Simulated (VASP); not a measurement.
**Li6Fe2Se: single point with PBE**

The system is Li6Fe2Se.

```
Li Fe Se
1.0
     5.27513    0.00000    0.00000
    -2.63757    4.56840    0.00000
     0.00000    0.00000    4.18703
Li Fe Se
6 2 1
Direct
  0.84833 0.15167 0.21903
  0.84833 0.69665 0.21903
  0.30335 0.15167 0.21903
  0.15167 0.84833 0.78097
  0.15167 0.30335 0.78097
  0.69665 0.84833 0.78097
  0.66667 0.33333 0.69693
  0.33333 0.66667 0.30307
  0.00000 0.00000 0.00000
```

The cell was generated, and may not be a known phase.

```
Program                : VASP 6.6.1
Task                   : single point
Functional             : PBE
Potentials or basis    : VASP PAW PBE potentials, release 64 (Li_sv, Fe, Se)
Cutoff                 : 520 eV
k mesh                 : 6 × 6 × 4
Occupations            : gaussian, width 0.1 eV
Spin                   : collinear spin, ferromagnetic start
Starting moments       : [0.0, 0.0, 0.0, 0.0, 0.0, 0.0, 4.0, 4.0, 0.0] μB
Dipole correction      : no
Further INCAR settings : ALGO = Normal; EDIFF = 1e-06; NBANDS = 34
```

The largest force is 11.394 eV/Å and the net moment is 5.06 μB per cell. The site moments are Li -0.03; Fe +2.84; Se +0.04 μB. The valence electrons inside the program's atomic spheres are Li 2.40; Fe 6.78; Se 4.78.

Forces in eV/Å, atoms in the order of the input:
```
Li  -8.251  4.763  6.250
Li   0.000 -9.527  6.250
Li   8.251  4.763  6.250
Li   8.251 -4.763 -6.250
Li   0.000  9.527 -6.250
Li  -8.251 -4.763 -6.250
Fe   0.000  0.000 -0.131
Fe   0.000  0.000  0.131
Se   0.000  0.000  0.000
```

Levels at points of the mesh, in eV from the Fermi level:
Spin up:
```csv
k point,band 20,band 21,band 22,band 23,band 24,band 25
"(0.00, 0.00, 0.00)",-1.84,-1.84,-0.39,-0.39,-0.37,1.66
"(0.50, 0.00, 0.00)",-2.14,-2.06,-1.64,0.41,0.95,3.01
"(0.00, 0.00, 0.50)",-2.12,-2.00,-2.00,0.54,0.54,3.11
"(0.50, 0.00, 0.50)",-1.94,-1.90,-0.35,-0.18,0.31,0.41
```
Spin down:
| k point | band 16 | band 17 | band 18 | band 19 | band 20 | band 21 |
| --- | --- | --- | --- | --- | --- | --- |
| (0.00, 0.00, 0.00) | -0.25 | -0.25 | -0.22 | -0.22 | 0.53 | 0.53 |
| (0.50, 0.00, 0.00) | -0.31 | -0.29 | 0.00 | 0.18 | 0.29 | 0.48 |
| (0.00, 0.00, 0.50) | -0.54 | -0.41 | -0.41 | 0.42 | 0.50 | 0.50 |
| (0.50, 0.00, 0.50) | -0.51 | -0.39 | 0.22 | 0.39 | 0.58 | 0.62 |

Wall time 5.1 min on 1 thread of AMD EPYC (Zen 3), with other jobs on the host, peak memory 0.3 GiB.

Caveat: the k points lie up to 0.38 Å⁻¹ apart; atoms lie so close that the PAW spheres overlap strongly, which falsifies energies and pressures; the run started ferromagnetic, and an antiferromagnetic order may lie lower in energy; forces of over 1 eV/Å act on the atoms, so gaps and moduli don't describe the material at rest. With open d or f shells a metallic result of PBE can be an artefact of self-interaction; +U or a hybrid may open a gap.
